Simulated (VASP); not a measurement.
# AgH12O6F in VASP: a series of runs

The runs below take AgH12O6F through single point, with PBE+D3(BJ).

All numbers are computed with VASP 6.6.1; they aren't measurements. Logs are shortened: lines on timing, memory, paths and dates and some standing lists are left out, and cuts for length are marked.

## Step 1: The cell of the first run

The cell holds a disordered packing, 20 atoms: a = 6.073 Å, b = 6.073 Å, c = 6.073 Å, α = 90.00°, β = 90.00°, γ = 90.00°.

## Step 2: Single point, PBE+D3(BJ)

INCAR reads:

```
SYSTEM = AgH12O6F
ALGO = Normal
EDIFF = 1E-6
ENCUT = 520
GGA = PE
GGA_COMPAT = .FALSE.
ISIF = 2
ISMEAR = -1
IVDW = 12
LASPH = .TRUE.
LCHARG = .TRUE.
LELF = .TRUE.
LREAL = .FALSE.
LVHAR = .TRUE.
LWAVE = .FALSE.
NBANDS = 49
NELM = 120
PREC = Accurate
SIGMA = 0.02
```

KPOINTS reads:

```
k-points
0
G
  1 1 1
  0 0 0
```

POSCAR reads:

```
AgH12O6F
1.0
    6.0731780000      0.0000000000      0.0000000000
    0.0000000000      6.0731780000      0.0000000000
    0.0000000000      0.0000000000      6.0731780000
O H Ag F
6 12 1 1
Direct
    0.9229599396      1.0597417036      0.6363389975
    0.0721039298      0.8431005974      0.0798099446
    0.8904563640      0.4922628647      0.2662197617
    0.2261912956      0.4891837519      0.8292034253
    0.5069668631      0.9878188981      0.7797894282
    0.4023099603      0.2343912857      0.3401678660
    0.7688890396      1.0499609924      0.6888650390
    0.9363466706      0.9796683055      0.5012038178
   -0.0124317120      0.9435587101     -0.0200883294
    0.1518480110      0.7429224041     -0.0229698520
    0.9096555378      0.6372116872      0.1919094089
    0.7519950840      0.4243247934      0.2315426948
    0.2641779971      0.3505578134      0.8881511459
    0.3384060207      0.5316985605      0.7258143924
    0.4162565299      0.9907004208      0.6433699128
    0.4909949947      0.8397250994      0.8338467932
    0.2598474802      0.2482225945      0.2764450507
    0.4199613448      0.3862392968      0.4163882567
    0.9093920843      0.5018295199      0.6360261464
    0.5379885128      0.5661286397      0.5637081607
```

Potentials or basis: VASP PAW PBE potentials, release 64 (O, H, Ag, F).

The run is started by

```
> cat potpaw_PBE.64/O/POTCAR potpaw_PBE.64/H/POTCAR potpaw_PBE.64/Ag/POTCAR potpaw_PBE.64/F/POTCAR > POTCAR
> mpirun -np 1 vasp_gam > vasp.out
```

OUTCAR:

```text
SYSTEM = AgH12O6F
   EDIFF = 1E-6
   ENCUT = 520
   GGA = PE
   ISIF = 2
   ISMEAR = -1
   IVDW = 12
   LASPH = .TRUE.
   LREAL = .FALSE.
   NELM = 120
   PREC = Accurate
 IVDW          = 12

 ion  position               nearest neighbor table
   1  0.923  0.060  0.636-   8 0.96   7 0.99  19 2.69
   2  0.072  0.843  0.080-  10 1.00   9 1.00
   3  0.890  0.492  0.266-  12 0.96  11 1.00  19 2.25
   4  0.226  0.489  0.829-  13 0.94  14 0.96  19 2.25
   5  0.507  0.988  0.780-  16 0.96  15 1.00
   6  0.402  0.234  0.340-  17 0.95  18 1.04
   7  0.769  0.050  0.689-   1 0.99
   8  0.936  0.980  0.501-   1 0.96
   9  0.988  0.944  0.980-   2 1.00
  10  0.152  0.743  0.977-   2 1.00
  11  0.910  0.637  0.192-   3 1.00
  12  0.752  0.424  0.232-   3 0.96
  13  0.264  0.351  0.888-   4 0.94
  14  0.338  0.532  0.726-   4 0.96
  15  0.416  0.991  0.643-   5 1.00
  16  0.491  0.840  0.834-   5 0.96
  17  0.260  0.248  0.276-   6 0.95
  18  0.420  0.386  0.416-   6 1.04
  19  0.909  0.502  0.636-   3 2.25   4 2.25  20 2.33   1 2.69
  20  0.538  0.566  0.564-  19 2.33

  LATTYP: Found a simple cubic cell.
 ALAT       =     6.0731780000

  Lattice vectors:

 A1 = (   6.0731780000,   0.0000000000,   0.0000000000)
 A2 = (   0.0000000000,   6.0731780000,   0.0000000000)
 A3 = (   0.0000000000,   0.0000000000,   6.0731780000)

Analysis of symmetry for initial positions (statically):
=====================================================================
 Subroutine PRICEL returns:
 Original cell was already a primitive cell.

 Routine SETGRP: Setting up the symmetry group for a
 simple cubic supercell.

 Subroutine GETGRP returns: Found  1 space group operations
 (whereof  1 operations were pure point group operations)
 out of a pool of 48 trial point group operations.

The static configuration has the point symmetry C_1 .

Analysis of symmetry for dynamics (positions and initial velocities):
=====================================================================
 Subroutine PRICEL returns:
 Original cell was already a primitive cell.

 Routine SETGRP: Setting up the symmetry group for a
 simple cubic supercell.

 Subroutine GETGRP returns: Found  1 space group operations
 (whereof  1 operations were pure point group operations)
 out of a pool of 48 trial point group operations.

The dynamic configuration has the point symmetry C_1 .

 Subroutine INISYM returns: Found  1 space group operations
 (whereof  1 operations are pure point group operations),
 and found     1 'primitive' translations

----------------------------------------------------------------------------------------

                                     Primitive cell

  volume of cell :     224.0000

  direct lattice vectors                    reciprocal lattice vectors
     6.073178000  0.000000000  0.000000000     0.164658437  0.000000000  0.000000000
     0.000000000  6.073178000  0.000000000     0.000000000  0.164658437  0.000000000
     0.000000000  0.000000000  6.073178000     0.000000000  0.000000000  0.164658437

  length of vectors
     6.073178000  6.073178000  6.073178000     0.164658437  0.164658437  0.164658437

  position of ions in fractional coordinates (direct lattice)
     0.922959940  0.059741704  0.636338997
     0.072103930  0.843100597  0.079809945
     0.890456364  0.492262865  0.266219762
     0.226191296  0.489183752  0.829203425
     0.506966863  0.987818898  0.779789428
     0.402309960  0.234391286  0.340167866
[... 12 lines left out ...]
     0.909392084  0.501829520  0.636026146
     0.537988513  0.566128640  0.563708161

  ion indices of the primitive-cell ions
   primitive index   ion index
                 1           1
                 2           2
                 3           3
                 4           4
                 5           5
                 6           6
[... 12 lines left out ...]
                19          19
                20          20

----------------------------------------------------------------------------------------

 KPOINTS: k-points

Automatic generation of k-mesh.
 Grid dimensions read from file:
 generate k-points for:    1    1    1

 Generating k-lattice:

  Cartesian coordinates                     Fractional coordinates (reciprocal lattice)
     0.164658437  0.000000000  0.000000000     1.000000000  0.000000000  0.000000000
     0.000000000  0.164658437  0.000000000     0.000000000  1.000000000  0.000000000
     0.000000000  0.000000000  0.164658437     0.000000000  0.000000000  1.000000000

  Length of vectors
     0.164658437  0.164658437  0.164658437

  Shift w.r.t. Gamma in fractional coordinates (k-lattice)
     0.000000000  0.000000000  0.000000000

 Subroutine IBZKPT returns following result:
 ===========================================

 Found      1 irreducible k-points:

 Following reciprocal coordinates:
            Coordinates               Weight
  0.000000  0.000000  0.000000      1.000000
   k-points           NKPTS =      1   k-points in BZ     NKDIM =      1   number of bands    NBANDS=     49
   number of dos      NEDOS =    301   number of ions     NIONS =     20
   total plane-waves  NPLWV = 110592
   dimension x,y,z NGX =    48 NGY =   48 NGZ =   48
   dimension x,y,z NGXF=    96 NGYF=   96 NGZF=   96
   ions per type =               6  12   1   1
   NGX,Y,Z   is equivalent  to a cutoff of  13.14, 13.14, 13.14 a.u.
   NGXF,Y,Z  is equivalent  to a cutoff of  26.28, 26.28, 26.28 a.u.
 SYSTEM =  AgH12O6F
   PREC   = accura    normal or accurate (medium, high low for compatibility)
   ISTART =      0    job   : 0-new  1-cont  2-samecut
   ICHARG =      2    charge: 1-file 2-atom 10-const
   ISPIN  =      1    spin polarized calculation?
   LNONCOLLINEAR =      F non collinear calculations
   LSORBIT =      F    spin-orbit coupling
   LASPH  =      T    aspherical Exc in radial PAW
   ENCUT  =  520.0 eV  38.22 Ry    6.18 a.u.  11.29 11.29 11.29*2*pi/ulx,y,z
   NELM   =    120;   NELMIN=  2; NELMDL= -5     # of ELM steps
   EDIFF  = 0.1E-05   stopping-criterion for ELM
   LREAL  =      F    real-space projection
   EDIFFG = 0.1E-04   stopping-criterion for IOM
   NSW    =      0    number of steps for IOM
   IBRION =     -1    ionic relax: 0-MD 1-quasi-New 2-CG
   NFREE  =      0    steps in history (QN), initial steepest desc. (CG)
   ISIF   =      2    stress and relaxation
   ISYM   =      2    0-nonsym 1-usesym 2-fastsym
   POTIM  = 0.5000    time-step for ionic-motion
   TEBEG  =    0.0;   TEEND  =   0.0 temperature during run
   PSTRESS=    0.0 pullay stress
   NELECT =      66.0000    total number of electrons
   NUPDOWN=      -1.0000    fix difference up-down
   EMIN   =  10.00;   EMAX   =-10.00  energy-range for DOS
   EFERMI =   0.00;   METHOD = LEGACY
   ISMEAR =    -1;   SIGMA  =   0.02  broadening in eV -4-tet -1-fermi 0-gaus
   EFERMI_NEDOS =   21; number of points for ismear=-14 and -15
   IALGO  =     38    algorithm
   IMIX   =      4    mixing-type and parameters
     AMIX     =   0.40;   BMIX     =  1.00
     AMIX_MAG =   1.60;   BMIX_MAG =  1.00
  volume/ion in A,a.u.               =      11.20        75.58
  Fermi-wavevector in a.u.,A,eV,Ry     =   1.089365  2.058602 16.146256  1.186716
  Thomas-Fermi vector in A             =   2.225567
   LORBIT       =      0    0 simple, 1 ext, 2 COOP (PROOUT), +10 PAW based schemes
   GGA     = PE    functional components
   LHFCALC =     F    Hartree Fock is set to
   AEXX    =    0.0000 exact exchange contribution
   IVDW    =    12    specifies the selected vdW correction
   LEPSILON=     F    determine dielectric tensor
   LRPA    =     F    only Hartree local field effects (RPA)
 non-spin polarized calculation
  energy-cutoff  :      520.00
  volume of cell :      224.00
 maximum number of plane-waves:      3016
 NGX is ok and might be reduce to    48

 number of electron      65.9999995 magnetization

 Free energy of the ion-electron system (eV)
  ---------------------------------------------------
  ext. energy  EPLUGINS =         0.00000000
  ---------------------------------------------------
  free energy    TOTEN  =       -93.60764597 eV

  energy without entropy =      -93.60764597  energy(sigma->0) =      -93.60764597

 E-fermi :  -1.6832     XC(G=0):  -7.1092

 val. band max:       -2.2419737394   @ k =   0.0000   0.0000   0.0000
 cond. band min:       0.6130965312   @ k =   0.0000   0.0000   0.0000
 fundamental gap:      2.8550702705
 Fermi energy:        -1.6831819063

 k-point     1 :       0.0000    0.0000    0.0000
  band No.  band energies     occupation
      1     -23.1132      2.00000
      2     -22.4386      2.00000
      3     -21.9239      2.00000
      4     -21.8378      2.00000
      5     -21.4543      2.00000
      6     -21.3894      2.00000
[... 37 lines left out ...]
     44       7.8821      0.00000
     45       7.9629      0.00000
 [bands above 45 left out]

------------------------ aborting loop because EDIFF is reached ----------------------------------------

 Edisp (eV)   -0.91230

 E8    (eV) :    -0.2327

  FORCE on cell =-STRESS in cart. coord.  units (eV):
  Direction    XX          YY          ZZ          XY          YZ          ZX
  --------------------------------------------------------------------------------------
  -------------------------------------------------------------------------------------
  Total       1.22560    -1.65929     0.75702     1.47389    -0.34917    -1.02405
  in kB       8.76620   -11.86821     5.41466    10.54208    -2.49750    -7.32463
  external pressure =        0.77 kB  Pullay stress =        0.00 kB

 VOLUME and BASIS-vectors are now :
 -----------------------------------------------------------------------------
  energy-cutoff  :      520.00
  volume of cell :      224.00
      direct lattice vectors                 reciprocal lattice vectors
     6.073178000  0.000000000  0.000000000     0.164658437  0.000000000  0.000000000
     0.000000000  6.073178000  0.000000000     0.000000000  0.164658437  0.000000000
     0.000000000  0.000000000  6.073178000     0.000000000  0.000000000  0.164658437

 POSITION                                       TOTAL-FORCE (eV/Angst)
 -----------------------------------------------------------------------------------
      5.60530      0.36282      3.86460         0.302539      0.847930      1.023939
      0.43790      5.12030      0.48470        -0.622345      0.557056     -0.781338
      5.40790      2.98960      1.61680         0.930911     -0.035559     -0.167839
      1.37370      2.97090      5.03590        -1.964321      1.343573      0.767076
      3.07890      5.99920      4.73580        -0.579792      0.732696     -0.537579
      2.44330      1.42350      2.06590         0.835657      1.204172      0.873953
[... 12 lines left out ...]
      5.52290      3.04770      3.86270        -0.334420     -0.094439      0.191090
      3.26730      3.43820      3.42350        -0.157463      0.152735      0.379007
 -----------------------------------------------------------------------------------
    total drift:                                0.002190     -0.000153      0.001494

  FREE ENERGIE OF THE ION-ELECTRON SYSTEM (eV)
  ---------------------------------------------------
  free  energy   TOTEN  =       -94.5199461431 eV

  energy  without entropy=      -94.5199461431  energy(sigma->0) =      -94.51994614
```

It took 36 s on 1 thread of Intel Xeon (Emerald Rapids), shared host; peak memory 0.32 GiB.

Results:

```yaml
Free_energy: -94.5199 eV
Pressure: 0.1 GPa
Largest_force: 2.500 eV/Å
Dispersion_energy_per_atom: -0.046 eV
```

Forces on the atoms (eV/Å):
```
O    0.303  0.848  1.024
O   -0.622  0.557 -0.781
O    0.931 -0.036 -0.168
O   -1.964  1.344  0.767
O   -0.580  0.733 -0.538
O    0.836  1.204  0.874
H   -0.283 -0.438 -0.331
H   -0.132 -0.415 -0.685
H    0.712 -0.695  0.420
H   -0.347  0.167  0.469
H    0.061 -0.129 -0.144
H   -0.800 -0.051 -0.221
H    0.443 -1.481  0.538
H    1.880  0.103 -1.420
H    0.583  0.155  0.398
H    0.136 -0.451  0.061
H   -1.117 -0.229 -0.528
H    0.453 -1.245 -0.303
Ag  -0.334 -0.094  0.191
F   -0.157  0.153  0.379
```

Stress tensor (GPa, compression positive):
```
 0.88  1.05 -0.73
 1.05 -1.19 -0.25
-0.73 -0.25  0.54
```

Caveat: the k points lie up to 1.03 Å⁻¹ apart, too coarse for converged energies, forces and pressures.

## Step 3: Single point, PBE+D3(BJ)

INCAR reads:

```
SYSTEM = AgH12O6F
PREC = Accurate
ENCUT = 520
EDIFF = 1E-6
ISMEAR = -1
SIGMA = 0.02
LREAL = .FALSE.
LASPH = .TRUE.
NELM = 120
ALGO = Normal
ISIF = 2
LWAVE = .FALSE.
LCHARG = .FALSE.
GGA = PE
IVDW = 12
NBANDS = 49
GGA_COMPAT = .FALSE.
```

KPOINTS reads:

```
regular mesh
0
G
  1 1 1
  0 0 0
```

POSCAR reads:

```
AgH12O6F
1.0
    6.0731780000      0.0000000000      0.0000000000
    0.0000000000      6.0731780000      0.0000000000
    0.0000000000      0.0000000000      6.0731780000
O H Ag F
6 12 1 1
Direct
    0.9378285965      1.0775083490      0.6152462516
    0.0988279942      0.8744350981      0.0429429205
    0.8418327274      0.5120877406      0.2151097827
    0.2182053613      0.4170139588      0.8035167090
    0.4857588564      0.9579169259      0.7133826804
    0.4091432854      0.1665355437      0.2958253488
    0.8117990284      0.9793554544      0.6400108806
    1.0080224884      1.0166011930      0.4880476087
    0.0669830524      0.9121089486     -0.1076701523
    0.2345230125      0.7853548834      0.0174043968
    0.9082724070      0.6430735276      0.1456897855
    0.6959288860      0.5421379054      0.2571800135
    0.2943598887      0.2718016827      0.8179407882
    0.3268634642      0.4861046391      0.7128722392
    0.4641886011      1.0106570234      0.5678904850
    0.4717464234      0.7996143041      0.7009180367
    0.2819775742      0.1888961595      0.2033861020
    0.4668560678      0.3130156896      0.3312927762
    0.8985246275      0.4778881831      0.6349887983
    0.5651900866      0.5463531614      0.5543061639
```

Potentials or basis: VASP PAW PBE potentials, release 64 (O, H, Ag, F).

The run is started by

```
> cat potpaw_PBE.64/O/POTCAR potpaw_PBE.64/H/POTCAR potpaw_PBE.64/Ag/POTCAR potpaw_PBE.64/F/POTCAR > POTCAR
> mpirun -np 1 vasp_gam > vasp.out
```

It took 40 s on 1 thread of Intel Xeon (Emerald Rapids), shared host; peak memory 0.32 GiB.

The run converged. Its results:

```yaml
Free_energy: -94.4114 eV
Pressure: 1.0 GPa
Largest_force: 2.490 eV/Å
Dispersion_energy_per_atom: -0.045 eV
```

Forces in eV/Å, atoms in the order of the input:
```
O   -0.365 -0.289  0.793
O    1.150 -1.069  0.490
O    2.289 -0.661 -0.725
O    0.074 -1.131  0.939
O    0.283 -0.003  1.830
O    0.450  0.091  0.401
H   -0.490  0.183  0.164
H    0.558 -0.200 -0.932
H   -0.592  0.665 -0.906
H   -0.741  0.520  0.560
H   -0.151  0.063  0.050
H   -1.643  0.762  0.547
H   -0.949  0.269 -0.031
H    1.359  0.923 -1.094
H   -0.426  0.611 -1.763
H    0.308 -0.512 -0.350
H   -0.404 -0.069 -0.234
H   -0.140 -0.118  0.202
Ag   0.263 -0.065  0.079
F   -0.834  0.031 -0.021
```

Stress tensor (GPa, compression positive):
```
 2.01  0.96 -0.45
 0.96 -0.56 -0.75
-0.45 -0.75  1.47
```

Levels at points of the mesh, in eV from the Fermi level:
| k point | band 29 | band 30 | band 31 | band 32 | band 33 | band 34 | band 35 | band 36 | band 37 | band 38 |
| --- | --- | --- | --- | --- | --- | --- | --- | --- | --- | --- |
| (0.00, 0.00, 0.00) | -1.69 | -1.52 | -1.42 | -1.13 | -0.50 | 2.27 | 5.39 | 6.37 | 6.83 | 6.84 |

Caveat: the k points lie up to 1.03 Å⁻¹ apart, too coarse for converged energies, forces and pressures.
